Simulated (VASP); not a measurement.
# Al5CrN6 (P4/mmm) in VASP: notebook, part 2 of 2

VASP 6.6.1. The steps go on from the part before.

## (3) Single point, PBE, collinear spin, ferromagnetic start

This run uses another cell than the first one, of 12.62 Å³/atom.

Input file INCAR:

```
PREC = Accurate
ENCUT = 600
EDIFF = 1E-6
ISMEAR = 0
SIGMA = 0.1
LREAL = F
LASPH = T
NELM = 200
ALGO = Normal
ISIF = 2
LWAVE = F
LCHARG = F
ISPIN = 2
MAGMOM = 0 0 0 0 0 3 0 0 0 0 0 0
LORBIT = 11
LMAXMIX = 4
GGA = PE
NBANDS = 44
GGA_COMPAT = F
```

Input file KPOINTS:

```
Automatic mesh
0
Gamma
  6 6 2
```

Input file POSCAR:

```
Al5CrN6
1.0
    3.2928471800      0.0000000000      0.0000000000
    0.0000000000      3.2928471800      0.0000000000
    0.0000000000      0.0000000000     13.9703674400
Al Cr N
5 1 6
Direct
    0.0000000000      0.0000000000      0.8333333300
    0.0000000000      0.0000000000      0.1666666700
    0.5000000000      0.5000000000      0.3333333300
    0.0000000000      0.0000000000      0.5000000000
    0.5000000000      0.5000000000      0.6666666700
    0.5000000000      0.5000000000      0.0000000000
    0.0000000000      0.0000000000      0.0000000000
    0.5000000000      0.5000000000      0.1666666700
    0.0000000000      0.0000000000      0.3333333300
    0.5000000000      0.5000000000      0.5000000000
    0.0000000000      0.0000000000      0.6666666700
    0.5000000000      0.5000000000      0.8333333300
```

Potentials or basis: VASP PAW PBE potentials, release 64 (Al, Cr_pv, N).

The run is started by

```console
cat potpaw_PBE.64/Al/POTCAR potpaw_PBE.64/Cr_pv/POTCAR potpaw_PBE.64/N/POTCAR > POTCAR
mpirun -np 1 vasp_std > vasp.out
```

OUTCAR:

```text
PREC = Accurate
   ENCUT = 600
   EDIFF = 1E-6
   ISMEAR = 0
   LREAL = F
   LASPH = T
   NELM = 200
   ISIF = 2
   ISPIN = 2
   LORBIT = 11
   GGA = PE

 ion  position               nearest neighbor table
   1  0.000  0.000  0.833-  11 2.33  12 2.33  12 2.33  12 2.33  12 2.33   7 2.33   5 3.29   5 3.29
                             5 3.29   5 3.29
   2  0.000  0.000  0.167-   9 2.33   8 2.33   8 2.33   8 2.33   8 2.33   7 2.33   3 3.29   3 3.29
                             3 3.29   3 3.29
   3  0.500  0.500  0.333-   8 2.33   9 2.33   9 2.33   9 2.33   9 2.33  10 2.33   2 3.29   2 3.29
                             2 3.29   2 3.29   4 3.29   4 3.29   4 3.29   4 3.29
   4  0.000  0.000  0.500-  10 2.33  10 2.33  10 2.33  10 2.33  11 2.33   9 2.33   5 3.29   5 3.29
                             3 3.29   5 3.29   3 3.29   3 3.29   5 3.29   3 3.29
   5  0.500  0.500  0.667-  12 2.33  11 2.33  11 2.33  11 2.33  11 2.33  10 2.33   1 3.29   1 3.29
                             1 3.29   1 3.29   4 3.29   4 3.29   4 3.29   4 3.29
   6  0.500  0.500  0.000-   7 2.33   7 2.33   7 2.33   7 2.33  12 2.33   8 2.33
   7  0.000  0.000  0.000-   6 2.33   6 2.33   6 2.33   6 2.33   1 2.33   2 2.33
   8  0.500  0.500  0.167-   3 2.33   2 2.33   2 2.33   2 2.33   2 2.33   6 2.33
   9  0.000  0.000  0.333-   2 2.33   3 2.33   3 2.33   3 2.33   3 2.33   4 2.33
  10  0.500  0.500  0.500-   4 2.33   4 2.33   4 2.33   4 2.33   5 2.33   3 2.33
  11  0.000  0.000  0.667-   1 2.33   5 2.33   5 2.33   5 2.33   5 2.33   4 2.33
  12  0.500  0.500  0.833-   5 2.33   1 2.33   1 2.33   1 2.33   1 2.33   6 2.33

  LATTYP: Found a simple tetragonal cell.
 ALAT       =     3.2928471800
[... 1970 lines left out ...]
      1.64642      1.64642      9.31358        -0.000000     -0.000000      0.012628
      1.64642      1.64642      0.00000        -0.000000      0.000000      0.000000
      0.00000      0.00000      0.00000        -0.000000      0.000000      0.000000
      1.64642      1.64642      2.32839        -0.000000     -0.000000      0.256947
      0.00000      0.00000      4.65679        -0.000000      0.000000      0.030194
      1.64642      1.64642      6.98518        -0.000000      0.000000      0.000000
      0.00000      0.00000      9.31358        -0.000000      0.000000     -0.030194
      1.64642      1.64642     11.64197        -0.000000      0.000000     -0.256947
 -----------------------------------------------------------------------------------
    total drift:                                0.000000      0.000000     -0.000000

  FREE ENERGIE OF THE ION-ELECTRON SYSTEM (eV)
  ---------------------------------------------------
  free  energy   TOTEN  =       -81.9779408423 eV

  energy  without entropy=      -81.9747579863  energy(sigma->0) =      -81.97634941

 total charge

# of ion       s       p       d       tot
------------------------------------------
    1        0.309   0.243   0.000   0.552
    2        0.309   0.243   0.000   0.552
    3        0.308   0.245   0.000   0.553
    4        0.307   0.246   0.000   0.553
    5        0.308   0.245   0.000   0.553
    6        0.217   6.178   3.910  10.305
    7        1.238   2.296   0.000   3.534
    8        1.238   2.314   0.000   3.552
    9        1.237   2.320   0.000   3.557
   10        1.236   2.321   0.000   3.557
   11        1.237   2.320   0.000   3.557
   12        1.238   2.314   0.000   3.552
--------------------------------------------------
tot          9.181  21.285   3.910  34.376

 magnetization (x)

# of ion       s       p       d       tot
------------------------------------------
    1        0.006   0.001   0.000   0.007
    2        0.006   0.001   0.000   0.007
    3       -0.000  -0.001   0.000  -0.002
    4        0.001   0.000   0.000   0.001
    5       -0.000  -0.001   0.000  -0.002
    6        0.029   0.017   2.948   2.993
    7       -0.006  -0.101   0.000  -0.107
    8       -0.000  -0.018   0.000  -0.019
    9        0.000  -0.004   0.000  -0.004
   10        0.000  -0.001   0.000  -0.000
   11        0.000  -0.004   0.000  -0.004
   12       -0.000  -0.018   0.000  -0.019
--------------------------------------------------
tot          0.036  -0.130   2.948   2.853
```

stdout:

```text
POSCAR found type information on POSCAR AlCrN
 POSCAR found :  3 types and      12 ions
 scaLAPACK will be used
 LDA part: xc-table for (Slater+PW92), standard interpolation
 POSCAR, INCAR and KPOINTS ok, starting setup
 FFT: planning ... GRIDC
 FFT: planning ... GRID_SOFT
 FFT: planning ... GRID
 WAVECAR not read
 entering main loop
```

It took 17 min on 1 thread of Intel Xeon 8259CL, shared host; peak memory 0.5 GiB.

What came out:

```
Free energy                                           : -81.9779 eV
Pressure                                              : -43.2 GPa
Largest force                                         : 0.257 eV/Å
Band gap on the k mesh                                : zero (filled and empty bands overlap)
Net moment                                            : 3.00 μB per cell
Site moments                                          : Al +0.01, -0.00, +0.00 (each value once); Cr +2.99; N -0.11, -0.02, -0.00 (each value once) μB
Valence electrons inside the program's atomic spheres : Al 0.55; Cr 10.30; N 3.53, 3.55, 3.56 (each value once)
```

Forces on the atoms (eV/Å):
```
Al   0.000  0.000  0.125
Al   0.000  0.000 -0.125
Al   0.000  0.000 -0.013
Al   0.000  0.000  0.000
Al   0.000  0.000  0.013
Cr   0.000  0.000  0.000
N    0.000  0.000  0.000
N    0.000  0.000  0.257
N    0.000  0.000  0.030
N    0.000  0.000  0.000
N    0.000  0.000 -0.030
N    0.000  0.000 -0.257
```

Levels at points of the mesh, in eV from the Fermi level:
Spin up:
```csv
k point,band 28,band 29,band 30,band 31,band 32,band 33
"(0.00, 0.00, 0.00)",-0.29,-0.26,-0.26,-0.23,0.30,0.53
"(0.50, 0.00, 0.00)",-0.35,-0.16,-0.04,1.81,3.11,3.83
"(0.50, 0.50, 0.00)",-1.03,-1.03,-0.40,0.43,0.56,0.82
"(0.00, 0.00, 0.50)",-0.34,-0.23,-0.21,-0.21,0.55,1.23
"(0.50, 0.00, 0.50)",-0.34,-0.16,-0.04,1.91,3.11,3.54
"(0.50, 0.50, 0.50)",-0.99,-0.99,-0.40,0.57,0.71,1.51
```
Spin down:
```tsv
k point	band 25	band 26	band 27	band 28	band 29	band 30
(0.00, 0.00, 0.00)	-0.41	-0.39	-0.39	0.47	0.92	1.06
(0.50, 0.00, 0.00)	-0.97	-0.96	-0.89	2.71	2.74	2.76
(0.50, 0.50, 0.00)	-1.98	-1.98	-1.98	0.82	1.26	1.82
(0.00, 0.00, 0.50)	-0.63	-0.49	-0.49	0.92	1.24	1.31
(0.50, 0.00, 0.50)	-0.96	-0.96	-0.90	2.74	2.75	2.79
(0.50, 0.50, 0.50)	-2.35	-2.11	-2.11	1.52	1.56	1.68
```

Caveat: the cell stands under tension; a cell with one magnetic atom can't hold antiferromagnetic order, which such compounds often take. With open d or f shells a metallic result of PBE can be an artefact of self-interaction; +U or a hybrid may open a gap.
